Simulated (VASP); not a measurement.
Wanted: the native input for a VASP 6.6.1 run.

```
Task                   : single point
Functional             : PBE
Dispersion             : D3(BJ)
Potentials or basis    : VASP PAW PBE potentials, release 64 (Hg)
Cutoff                 : 500 eV
k mesh                 : 6 × 6 × 6
Occupations            : methfessel-paxton, width 0.069 eV
Spin                   : no spin polarisation
Dipole correction      : no
Further INCAR settings : ALGO = Normal; EDIFF = 1e-06; NBANDS = 25
```

The structure of Hg lies in POSCAR:

```
Hg
1.0
    4.5400020208      0.0000000000      0.0000000000
   -2.2700010104      3.9317570832      0.0000000000
    0.0000000000      0.0000000000      3.8700000000
Hg
3
Direct
    0.3333333333      0.6666666667      0.5000000000
    0.0000000000      0.0000000000      0.0000000000
    0.6666666667      0.3333333333      0.5000000000
```

The input as run:

INCAR

```
SYSTEM = Hg
PREC = Accurate
ENCUT = 500
EDIFF = 1E-6
ISMEAR = 1
SIGMA = 0.069
LREAL = .False.
LASPH = .True.
NELM = 120
ALGO = Normal
ISIF = 2
LWAVE = .False.
LCHARG = .True.
GGA = PE
IVDW = 12
LELF = .True.
LVHAR = .True.
NBANDS = 25
GGA_COMPAT = .False.
```

KPOINTS

```
regular mesh
0
Gamma
  6 6 6
  0 0 0
```

Potentials or basis: VASP PAW PBE potentials, release 64 (Hg).

The run is started by

```bash
$ cat potpaw_PBE.64/Hg/POTCAR > POTCAR
$ mpirun -np 1 vasp_std > vasp.out
```

Results of the run:

| Quantity | Value |
| --- | --- |
| Pressure | 10.6 GPa |
| Band gap on the k mesh | zero (bands 18 and 19 overlap by 6.12 eV) |
| Dispersion energy per atom | -0.457 eV |

Caveat: the stress differs along the axes, from 2 to 15 GPa; spin-orbit coupling is left out, which moves the levels of the heavy elements.

It took 32 s on 1 thread of Intel(R) Xeon(R) Platinum 8259CL CPU @ 2.50GHz (Skylake/Cascade Lake) (shared host), peak memory 0.2 GiB.
